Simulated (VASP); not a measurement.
# ZrSeS (an interface model) in VASP: relaxation of the atoms with PBE+D3(BJ)

Aim: the relaxation of the atoms of ZrSeS (an interface model) with PBE+D3(BJ).

All numbers are computed with VASP 6.6.1; they aren't measurements. Logs are shortened: lines on timing, memory, paths and dates and some standing lists are left out, and cuts for length are marked.

### Step 1. The cell of the first run

The cell holds layers of an interface, 6 atoms: a = 3.701 Å, b = 3.701 Å, c = 24.260 Å, α = 90.00°, β = 90.00°, γ = 120.00°.

### Step 2. Relaxation of the atoms, PBE+D3(BJ)

Input file INCAR:

```
SYSTEM = ZrSeS
PREC     = Accurate       ! precision mode
ENCUT    = 450            ! plane-wave cutoff, eV
EDIFF    = 1E-7           ! SCF threshold, eV
ISMEAR   = 0              ! smearing method
SIGMA    = 0.04           ! smearing width, eV
LREAL    = .False.        ! projectors in reciprocal space
LASPH    = .True.         ! aspherical terms in the spheres
NELM     = 120            ! most SCF steps
ALGO     = Normal         ! electronic algorithm
ISIF     = 2              ! what is computed and relaxed
LWAVE    = .False.        ! write WAVECAR
LCHARG   = .False.        ! write CHGCAR
LDIPOL   = .True.       
IDIPOL   = 3            
DIPOL    = 0.5 0.5 0.497
GGA      = PE             ! functional
IVDW     = 12             ! dispersion correction
IBRION   = 2              ! ionic algorithm
NSW      = 90             ! ionic steps
EDIFFG   = -0.006         ! ionic threshold
GGA_COMPAT= .False.      
NELMIN   = 4            
NELMDL   = -8
```

Input file KPOINTS:

```
Automatic mesh
0
Gamma
  12 12 1
  0 0 0
```

Input file POSCAR:

```
ZrSeS
1.0
    3.7014911304      0.0000000000      0.0000000000
   -1.8507455652      3.2055853186      0.0000000000
    0.0000000000      0.0000000000     24.2600000000
S Zr Se
2 2 2
Selective dynamics
Direct
    0.3333330000      0.6666670000      0.3091508656  F F T
    0.6666670000      0.3333330000      0.4286892003  T T T
    0.0000000000      0.0000000000      0.3689200330  T T T
    0.6666670000      0.3333330000      0.6257213520  T T T
    0.0000000000      0.0000000000      0.5605935697  F F T
    0.3333330000      0.6666670000      0.6908491344  T T T
```

Potentials or basis: VASP PAW PBE potentials, release 64 (S, Zr_sv, Se).

Run with:

```console
$ cat potpaw_PBE.64/S/POTCAR potpaw_PBE.64/Zr_sv/POTCAR potpaw_PBE.64/Se/POTCAR > POTCAR
$ mpirun -np 1 vasp_std > vasp.out
```

OUTCAR:

```text
SYSTEM = ZrSeS
   PREC = Accurate
   ENCUT = 450
   EDIFF = 1E-7
   ISMEAR = 0
   LREAL = .False.
   LASPH = .True.
   NELM = 120
   ISIF = 2
   GGA = PE
   IVDW = 12
   IBRION = 2
   NSW = 90
   EDIFFG = -0.006
   NELMIN = 4
   NELMDL = -8
 IVDW          = 12

 ion  position               nearest neighbor table
   1  0.333  0.667  0.309-   3 2.58   3 2.58   3 2.58
   2  0.667  0.333  0.429-   3 2.58   3 2.58   3 2.58
   3  0.000  0.000  0.369-   2 2.58   1 2.58   2 2.58   1 2.58   2 2.58   1 2.58
   4  0.667  0.333  0.626-   6 2.66   5 2.66   6 2.66   5 2.66   5 2.66   6 2.66
   5  0.000  0.000  0.561-   4 2.66   4 2.66   4 2.66
   6  0.333  0.667  0.691-   4 2.66   4 2.66   4 2.66

  LATTYP: Found a hexagonal cell.
 ALAT       =     3.7014911304
 C/A-ratio  =     6.5541153944

  Lattice vectors:

 A1 = (   3.7014911304,   0.0000000000,   0.0000000000)
 A2 = (  -1.8507455652,   3.2055853186,   0.0000000000)
 A3 = (   0.0000000000,   0.0000000000,  24.2600000000)

Analysis of symmetry for initial positions (statically):
=====================================================================
 Subroutine PRICEL returns:
 Original cell was already a primitive cell.

 Routine SETGRP: Setting up the symmetry group for a
 hexagonal supercell.

 Subroutine GETGRP returns: Found  6 space group operations
 (whereof  6 operations were pure point group operations)
 out of a pool of 24 trial point group operations.

The static configuration has the point symmetry C_3v.

Analysis of symmetry for dynamics (positions and initial velocities):
=====================================================================
 Subroutine PRICEL returns:
 Original cell was already a primitive cell.

 Routine SETGRP: Setting up the symmetry group for a
 hexagonal supercell.

 Subroutine GETGRP returns: Found  6 space group operations
 (whereof  6 operations were pure point group operations)
 out of a pool of 24 trial point group operations.

The dynamic configuration has the point symmetry C_3v.

Analysis of constrained symmetry for selective dynamics:
=====================================================================
 Subroutine PRICEL returns:
 Original cell was already a primitive cell.

 Routine SETGRP: Setting up the symmetry group for a
 hexagonal supercell.

 Subroutine GETGRP returns: Found  6 space group operations
 (whereof  6 operations were pure point group operations)
 out of a pool of 24 trial point group operations.

The constrained configuration has the point symmetry C_3v.

[... 118 lines left out ...]
   IMIX   =      4    mixing-type and parameters
     AMIX     =   0.40;   BMIX     =  1.00
     AMIX_MAG =   1.60;   BMIX_MAG =  1.00
  volume/ion in A,a.u.               =      47.98       323.76
  Fermi-wavevector in a.u.,A,eV,Ry     =   0.901081  1.702795 11.047199  0.811946
  Thomas-Fermi vector in A             =   2.024117
   LORBIT       =      0    0 simple, 1 ext, 2 COOP (PROOUT), +10 PAW based schemes
   GGA     = PE    functional components
   LHFCALC =     F    Hartree Fock is set to
   AEXX    =    0.0000 exact exchange contribution
   IVDW    =    12    specifies the selected vdW correction
   LEPSILON=     F    determine dielectric tensor
   LRPA    =     F    only Hartree local field effects (RPA)
 conjugate gradient relaxation of ions
 non-spin polarized calculation
 Gauss-broadening in eV      SIGMA  =   0.04
  energy-cutoff  :      450.00
  volume of cell :      287.86
 maximum number of plane-waves:      6297
 NGX is ok and might be reduce to    28
   NGX = 13   NGY = 13   NGZ = 83

 dipolmoment           0.000000      0.000000      0.001044 electrons x Angstroem

--------------------------------------- Ionic step        1  -------------------------------------------

 number of electron      47.9999998 magnetization

 Free energy of the ion-electron system (eV)
  ---------------------------------------------------
  ext. energy  EPLUGINS =         0.00000000
  ---------------------------------------------------
  free energy    TOTEN  =       -40.93714596 eV

  energy without entropy =      -40.93710945  energy(sigma->0) =      -40.93712771

------------------------ aborting loop because EDIFF is reached ----------------------------------------

 Edisp (eV)   -1.84304

 E8    (eV) :    -0.8331
[... 117 lines left out ...]
  FREE ENERGIE OF THE ION-ELECTRON SYSTEM (eV)
  ---------------------------------------------------
  free  energy   TOTEN  =       -42.8000673766 eV

  energy  without entropy=      -42.7998664756  energy(sigma->0) =      -42.79996693

 vacuum level on the upper side and lower side of the slab       (xc-potential included)        -0.102        -0.035

[... ionic steps 4 to 15 ...]

--------------------------------------- Ionic step       16  -------------------------------------------

 number of electron      47.9999998 magnetization

------------------------ aborting loop because EDIFF is reached ----------------------------------------
[... 83 lines left out ...]
--------------------------------------- Ionic step       18  -------------------------------------------

 number of electron      47.9999998 magnetization

 dipolmoment           0.000000      0.000000     -0.004729 electrons x Angstroem

 Free energy of the ion-electron system (eV)
  ---------------------------------------------------
  ext. energy  EPLUGINS =         0.00000000
  ---------------------------------------------------
  free energy    TOTEN  =       -40.93615984 eV

  energy without entropy =      -40.93593642  energy(sigma->0) =      -40.93604813

 E-fermi :  -0.1873     XC(G=0):  -5.1719

 val. band max:       -0.2288576067   @ k =   0.0000   0.0000   0.0000
 cond. band min:      -0.1399724106   @ k =   0.5000   0.0000   0.0000
 fundamental gap:      0.0888851961
 Fermi energy:        -0.1873152458

 k-point     1 :       0.0000    0.0000    0.0000
  band No.  band energies     occupation
      1     -50.1261      2.00000
      2     -49.6651      2.00000
      3     -28.1825      2.00000
      4     -28.0331      2.00000
      5     -28.0331      2.00000
      6     -27.7267      2.00000
[... 578 lines left out ...]
     27       1.9012      0.00000
     28       1.9484      0.00000

------------------------ aborting loop because EDIFF is reached ----------------------------------------

 vacuum level on the upper side and lower side of the slab       (xc-potential included)        -0.042         0.029

 Edisp (eV)   -1.86919

 E8    (eV) :    -0.8450

  FORCE on cell =-STRESS in cart. coord.  units (eV):
  Direction    XX          YY          ZZ          XY          YZ          ZX
  --------------------------------------------------------------------------------------
  -------------------------------------------------------------------------------------
  Total      -0.22485    -0.22485    -0.09117     0.00000     0.00000    -0.00000
  in kB      -1.25147    -1.25147    -0.50743     0.00000     0.00000    -0.00000
  external pressure =       -1.00 kB  Pullay stress =        0.00 kB
[... 21 lines left out ...]
  FREE ENERGIE OF THE ION-ELECTRON SYSTEM (eV)
  ---------------------------------------------------
  free  energy   TOTEN  =       -42.8053488845 eV

  energy  without entropy=      -42.8051254577  energy(sigma->0) =      -42.80523717

 reached required accuracy - stopping structural energy minimisation

 vacuum level on the upper side and lower side of the slab         5.162         5.234
```

OSZICAR:

```text
N       E                     dE             d eps       ncg     rms          rms(c)
DAV:   1     0.398003177594E+03    0.39800E+03   -0.20620E+04  1232   0.128E+03
DAV:   2    -0.682213248593E+00   -0.39869E+03   -0.38995E+03  1416   0.323E+02
DAV:   3    -0.414002335122E+02   -0.40718E+02   -0.39977E+02  1540   0.914E+01
[... 191 lines left out ...]
       N       E                     dE             d eps       ncg     rms          rms(c)
DAV:   1    -0.409361551106E+02    0.12363E-03   -0.11764E-03  1064   0.191E-01    0.221E-02
DAV:   2    -0.409361598477E+02   -0.47371E-05   -0.51186E-05  1236   0.384E-02    0.867E-03
DAV:   3    -0.409361596712E+02    0.17652E-06   -0.12661E-06  1284   0.681E-03    0.582E-03
DAV:   4    -0.409361598391E+02   -0.16799E-06   -0.12174E-06  1068   0.473E-03    0.204E-03
DAV:   5    -0.409361598435E+02   -0.44024E-08   -0.24684E-07   980   0.275E-03
  18 F= -.42805349E+02 E0= -.42805237E+02  d E =-.973308E-05
```

CONTCAR:

```text
ZrSeS
   1.00000000000000
     3.7014911304000000    0.0000000000000000    0.0000000000000000
    -1.8507455652000000    3.2055853185999998    0.0000000000000000
     0.0000000000000000    0.0000000000000000   24.2600000000000016
  S               Zr              Se
     2     2     2
Selective dynamics
Direct
     0.3333330000000032    0.6666669999999968    0.3130040485462434   F   F   T
     0.6666669999999968    0.3333330000000032    0.4310949290058534   T   T   T
     0.0000000000000000    0.0000000000000000    0.3721130861034069   T   T   T
     0.6666669999999968    0.3333330000000032    0.6225163386656205   T   T   T
     0.0000000000000000    0.0000000000000000    0.5559277947822158   F   F   T
     0.3333330000000032    0.6666669999999968    0.6892679578966641   T   T   T

  0.00000000E+00  0.00000000E+00  0.00000000E+00
  0.00000000E+00  0.00000000E+00  0.00000000E+00
  0.00000000E+00  0.00000000E+00  0.00000000E+00
  0.00000000E+00  0.00000000E+00  0.00000000E+00
  0.00000000E+00  0.00000000E+00  0.00000000E+00
  0.00000000E+00  0.00000000E+00  0.00000000E+00
```

It took 59 min on 1 thread of Intel Xeon 8259CL, shared host; peak memory 0.47 GiB.

Results:

- Free energy: -42.8053 eV
- Energy gained by relaxing: 4.2 meV/atom
- Ionic steps: 18
- Band gap on the k mesh: 0.09 eV (least direct gap 0.68 eV)
- Dispersion energy per atom: -0.312 eV

Step by step:
```csv
step,energy change (eV),largest force on free atoms (eV/Å),pressure (GPa)
1,0.0000,0.4476,0.13
2,-0.0154,0.2242,-0.05
3,-0.0199,0.0373,-0.21
4,-0.0199,0.0351,-0.20
5,-0.0200,0.0245,-0.19
6,-0.0202,0.0700,-0.18
7,-0.0202,0.0692,-0.18
8,-0.0204,0.0678,-0.18
9,-0.0208,0.0654,-0.16
10,-0.0216,0.0602,-0.14
11,-0.0228,0.0498,-0.10
12,-0.0239,0.0984,-0.02
13,-0.0247,0.0612,-0.05
14,-0.0251,0.0307,-0.10
15,-0.0251,0.0351,-0.10
16,-0.0252,0.0119,-0.11
17,-0.0252,0.0109,-0.11
18,-0.0252,0.0049,-0.10
```

Final structure:
```
S Zr Se
1.0
     3.70149    0.00000    0.00000
    -1.85075    3.20559    0.00000
     0.00000    0.00000   24.26000
S Zr Se
2 2 2
Direct
  0.33333 0.66667 0.31300
  0.66667 0.33333 0.43109
  0.00000 0.00000 0.37211
  0.66667 0.33333 0.62252
  0.00000 0.00000 0.55593
  0.33333 0.66667 0.68927
```
